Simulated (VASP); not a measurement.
A run of VASP 6.6.1:

File INCAR:

```
PREC = Accurate
ENCUT = 600
EDIFF = 1E-6
ISMEAR = 0
SIGMA = 0.05
LREAL = F
LASPH = T
NELM = 120
ALGO = Normal
ISIF = 2
LWAVE = F
LCHARG = F
GGA = PS
NBANDS = 20
GGA_COMPAT = F
```

Contents of KPOINTS:

```
regular mesh
0
Gamma
  9 9 9
```

Contents of POSCAR:

```
Al2O3
1.0
    1.5078782493      0.8705739131      5.8890000000
   -1.5078782493      0.8705739131      5.8890000000
    0.0000000000     -1.7411478263      5.8890000000
Al O
2 3
Direct
    0.8070662345      0.8070662345      0.8070662345
    0.3067220637      0.3067220637      0.3067220637
    0.9717869623      0.9717869623      0.9717869623
    0.4178883852      0.4178883852      0.4178883852
    0.1935353343      0.1935353343      0.1935353343
```

Potentials or basis: VASP PAW PBE potentials, release 64 (Al, O).

Run with:

```sh
$ cat potpaw_PBE.64/Al/POTCAR potpaw_PBE.64/O/POTCAR > POTCAR
$ mpirun -np 1 vasp_std > vasp.out
```

Hardware: 1 thread of Intel Xeon 8259CL, with other jobs on the host.

Problem. Estimate the wall time of this run.

Solution. It took 5.9 min on 1 thread of Intel Xeon 8259CL, on a shared host, peak memory 0.35 GiB. Counts: scf iterations 13, k points 85.
